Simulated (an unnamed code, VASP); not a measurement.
# GaN in VASP and in the unnamed code

```
Ga N
1.0
     3.16108    0.00000    0.00000
    -1.58054    2.73758    0.00000
     0.00000    0.00000    5.15045
Ga N
2 2
Direct
  0.33333 0.66667 0.99923
  0.66667 0.33333 0.49923
  0.33333 0.66667 0.37577
  0.66667 0.33333 0.87577
```

Alike in both runs: task single point; functional PBEsol; k mesh 8 × 8 × 4; non-collinear spin, spin-orbit coupling.

```csv
,VASP,unnamed code
version,VASP 6.6.1,unnamed code
potentials or method,"VASP PAW PBE potentials, release 64 (Ga_d, N), cutoff 520 eV",all-electron LAPW
occupations,"gaussian, width 0.01 eV",fixed
```

The unnamed code gave:

```
pressure (GPa) : 4.0
```

Problem. Estimate VASP's values.

Solution. Pressure (GPa): 3.8.

VASP's potentials were made for PBE, not for PBEsol. The unnamed code ran all-electron here, and VASP with PAW potentials.

Cost of the runs:

|  | VASP | unnamed code |
| --- | --- | --- |
| wall time | not given | 147 s |
| run on | 1 core | 2 threads |
| processor | Intel Xeon 8259CL | Arm Neoverse V1 |
| launch command | `mpirun -np 1 vasp_ncl > vasp.out` | `dft run input.yaml --threads 2 --pin off --max-ram 5120MiB --backend cpu --events-out ev --progress --plain --runs-dir out` |

Each run was timed once on a host shared with other jobs, which can slow it. A run may also have computed things that aren't shown. The unnamed code was a development build.
